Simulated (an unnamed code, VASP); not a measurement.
## One calculation of TiO, two programs

INCAR

```
  ALGO = Normal
  EDIFF = 1E-6
  ENCUT = 600
  GGA = PE
  GGA_COMPAT = False
  ISIF = 2
  ISMEAR = -1
  ISPIN = 2
  LASPH = True
  LCHARG = False
  LMAXMIX = 4
  LORBIT = 11
  LREAL = False
  LWAVE = False
  MAGMOM = 1 -1 -1 1 0 0 0 0
  NBANDS = 50
  NELM = 200
  PREC = Accurate
  SIGMA = 0.1
```

KPOINTS

```
k-points
0
Gamma
  1 1 1
```

File POSCAR:

```
TiO
1.0
    5.3236207147      0.0000000000      0.0000000000
    0.0000000000      5.3236207147      0.0000000000
    0.0000000000      0.0000000000      2.6618103574
Ti O
4 4
Direct
   -0.0038039220      0.0072549020      0.0152549020
   -0.0018431370      0.4926666670      0.0187058820
    0.4913333330      0.0017647060      0.0161960780
    0.4958823530      0.4937647060      0.0177647060
    0.2465882350      0.2453333330      0.5230196080
    0.2598431370      0.7509803920      0.5273333330
    0.7513725490      0.2555294120      0.5233333330
    0.7461960780      0.7514509800      0.5123529410
```

Input for the unnamed code:

```yaml
crystal:
  lattice:
    - [5.323620714737, 0.0, 0.0]
    - [0.0, 5.323620714737, 0.0]
    - [0.0, 0.0, 2.661810357369]
  atoms:
    - { symbol: Ti, position: [-0.003803922, 0.007254902, 0.015254902], spin: 1.0 }
    - { symbol: O, position: [0.246588235, 0.245333333, 0.523019608] }
    - { symbol: Ti, position: [-0.001843137, 0.492666667, 0.018705882], spin: -1.0 }
    - { symbol: O, position: [0.259843137, 0.750980392, 0.527333333] }
    - { symbol: Ti, position: [0.491333333, 0.001764706, 0.016196078], spin: -1.0 }
    - { symbol: O, position: [0.751372549, 0.255529412, 0.523333333] }
    - { symbol: Ti, position: [0.495882353, 0.493764706, 0.017764706], spin: 1.0 }
    - { symbol: O, position: [0.746196078, 0.75145098, 0.512352941] }
hamiltonian:
  xc: pbe
  pseudopotentials: { kind: paw }
kpoints:
  mp_grid: { grid: [1, 1, 1], shift: [0, 0, 0] }
magnetization:
  spin_polarized: true
scf:
  occupations: { method: fermi_dirac }
```

Alike in both runs: task single point; functional PBE; k mesh 1 × 1 × 1; collinear spin.

```csv
,VASP,unnamed code
version,VASP 6.6.1,unnamed-code development build ahead of 0.2.0
potentials or method,"VASP PAW PBE potentials, release 64 (Ti_sv, O)","PAW (an earlier, plane waves, scalar-relativistic"
plane-wave cutoff (eV),600,930
occupations,"fermi-dirac, width 0.1 eV",fermi-dirac
```

VASP gave:

- net moment per atom (μB): 0.00
- size of the moment on the site where the two differ most (μB): 0.21

Which values does the unnamed code return?

net moment per atom (μB): 0.00; size of the moment on the site where the two differ most (μB): 0.30.

Site moments also hang on the region over which each program counts them. The unnamed code's warnings: seeded moment not kept, stability check not made.

The k mesh is coarse, so the values compare programs but aren't converged.
